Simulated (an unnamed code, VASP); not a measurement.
## Ag in VASP and in the unnamed code

The input POSCAR:

```
Ag
1.0
    0.0000000000      2.0431000000      1.9818070000
    2.0431000000      0.0000000000      1.9818070000
    2.0431000000      2.0431000000      0.0000000000
Ag
1
Direct
    0.0000000000      0.0000000000      0.0000000000
```

INCAR.step1

```
ALGO = Normal
EDIFF = 1E-4
ENCUT = 520
GGA = PE
ISMEAR = 0
LASPH = True
LCHARG = False
LREAL = False
LWAVE = True
NBANDS = 12
NELM = 60
PREC = Accurate
SIGMA = 0.15
```

Contents of INCAR.step2:

```
ALGO = Normal
EDIFF = 1E-6
ENCUT = 520
ISIF = 2
ISMEAR = 0
ISTART = 1
LASPH = True
LCHARG = False
LMIXTAU = True
LREAL = False
LWAVE = False
METAGGA = R2SCAN
NBANDS = 12
NELM = 60
PREC = Accurate
SIGMA = 0.15
```

Contents of KPOINTS:

```
k-points
0
Gamma
  20 20 20
```

Input for the unnamed code:

```yaml
crystal:
  lattice:
    - [0.0, 2.0431, 1.981807]
    - [2.0431, 0.0, 1.981807]
    - [2.0431, 2.0431, 0.0]
  atoms:
    - { symbol: Ag, position: [0.0, 0.0, 0.0] }
basis:
  ecutwfc: 500
kpoints:
  mp_grid: { grid: [20, 20, 20] }
hamiltonian:
  xc: r2scan
scf:
  occupations: { method: gaussian, width: 0.15 }
output:
  forces: true
  stress: true
  eigenvalues: true
```

Change from the starting cell: strain +0.000 along x and y, -0.030 along z, atoms carried along.

Alike in both runs: task single point; functional r2SCAN; k mesh 20 × 20 × 20; occupations gaussian, width 0.15 eV; no spin polarisation.

|  | VASP | unnamed code |
| --- | --- | --- |
| version | VASP 6.6.1 | unnamed code |
| potentials or method | VASP PAW PBE potentials, release 64 (Ag) | scalar-relativistic, plane waves, PAW |
| plane-wave cutoff (eV) | 520 | 500 |
| valence electrons in the cell | 11 | 19 |

VASP gave:

```
gap on the k mesh at the Fermi level (eV)                     : none
pressure (GPa)                                                : 5.4
traceless stress, the component that is largest in VASP (GPa) : 0.79
```

Q: What did the unnamed code give for the same quantities?

A: gap on the k mesh at the Fermi level (eV): none; pressure (GPa): 5.2; traceless stress, the component that is largest in VASP (GPa): 0.78.

VASP's potentials were made for PBE, not for r2SCAN. A gap of «none» marks a metal or a gap that the smearing closes. VASP's potentials hold 11 valence electrons a cell and the unnamed code's 19, so a difference there can come from the potentials and not from the codes.

Run times:

|  | VASP | unnamed code |
| --- | --- | --- |
| wall time | not given | 14 s |
| run on | 1 core | 1 thread |
| processor | Intel Xeon 6975P-C (Granite Rapids) | Intel Xeon Platinum 8488C (Sapphire Rapids) |
| launch command | `mpirun -np 1 vasp_std > vasp.out` | `dft run input.yaml --threads 1 --pin off --max-ram 2560MiB --backend cpu --events-out ev --progress --plain --runs-dir out` |

Each run was timed once on a shared host, so it is rough. A run may also have computed things that aren't shown. The unnamed code was a development build.
